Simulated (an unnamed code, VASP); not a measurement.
Two plane-wave programs on ZrNbSe3

The input INCAR:

```
PREC = Accurate
ENCUT = 520
EDIFF = 1E-7
ISMEAR = 0
SIGMA = 0.1
LREAL = F
LASPH = T
NELM = 150
ALGO = Normal
ISIF = 2
LWAVE = F
LCHARG = F
ISPIN = 2
MAGMOM = 0.85 0.07 -0.03 -0.03 -0.03
LORBIT = 11
LMAXMIX = 4
GGA = PE
NBANDS = 34
```

KPOINTS

```
regular mesh
0
Gamma
  4 4 4
```

The input POSCAR:

```
ZrNbSe3
1.0
    4.6842491800      0.0000000000      0.0000000000
    0.0000000000      4.6842491800      0.0000000000
    0.0000000000      0.0000000000      4.6842491800
Zr Nb Se
1 1 3
Direct
    0.5000000000      0.5000000000      0.5000000000
    0.0000000000      0.0000000000      0.0000000000
    0.5000000000      0.0000000000      0.0000000000
    0.0000000000      0.0000000000      0.5000000000
    0.0000000000      0.5000000000      0.0000000000
```

Input for the unnamed code:

```yaml
crystal:
  lattice:
    - [4.68424918, 0.0, 0.0]
    - [0.0, 4.68424918, 0.0]
    - [0.0, 0.0, 4.68424918]
  atoms:
    - { symbol: Zr, position: [0.5, 0.5, 0.5] }
    - { symbol: Nb, position: [0.0, 0.0, 0.0] }
    - { symbol: Se, position: [0.5, 0.0, 0.0] }
    - { symbol: Se, position: [0.0, 0.0, 0.5] }
    - { symbol: Se, position: [0.0, 0.5, 0.0] }
basis:
  ecutwfc: 420
kpoints:
  mp_grid: { grid: [4, 4, 4] }
hamiltonian:
  xc: pbe
scf:
  occupations: { method: gaussian, width: 0.1 }
  lower_state_search: "off"
output:
  forces: true
  stress: true
  eigenvalues: true
  populations: true
magnetization:
  spin_polarized: true
```

Change from the starting cell: species swapped into the KMnF3 type (Pm-3m, No. 221).

Alike in both runs: task single point; functional PBE; k mesh 4 × 4 × 4; occupations gaussian, width 0.1 eV; collinear spin.

|  | VASP | unnamed code |
| --- | --- | --- |
| version | VASP 6.6.1 | unnamed code |
| potentials or method | VASP PAW PBE potentials, release 64 (Zr_sv, Nb_sv, Se) | scalar-relativistic, plane waves, PAW |
| plane-wave cutoff (eV) | 520 | 420 |
| valence electrons in the cell | 43 | 73 |

The unnamed code gave:

```
gap on the k mesh at the Fermi level (eV)                     : none
pressure (GPa)                                                : 21.9
net moment per atom (μB)                                      : 0.20
size of the moment on the site where the two differ most (μB) : 0.77
```

**Question.** Estimate VASP's values.

**Answer.** gap on the k mesh at the Fermi level (eV): none; pressure (GPa): 21.9; net moment per atom (μB): 0.20; size of the moment on the site where the two differ most (μB): 0.69.

Site moments also hang on the region over which each program counts them. A gap of «none» marks a metal or a gap that the smearing closes. VASP's potentials hold 43 valence electrons a cell and the unnamed code's 73, so a difference there can come from the potentials and not from the codes. The unnamed code's warnings: no starting moments.

Cost of the runs:

|  | unnamed code | VASP |
| --- | --- | --- |
| wall time | 11 s | not given |
| run on | 1 thread | 1 core |
| processor | Arm Neoverse V2 | Intel Xeon 6975P-C (Granite Rapids) |
| launch command | `dft run input.yaml --threads 1 --pin off --max-ram 2560MiB --backend cpu --events-out ev --progress --plain --runs-dir out` | `mpirun -np 1 vasp_std > vasp.out` |

Each run was timed once on a host shared with other jobs, which can slow it. A run may also have computed things that aren't shown. The unnamed code was a development build. These times show the scale of the cost.
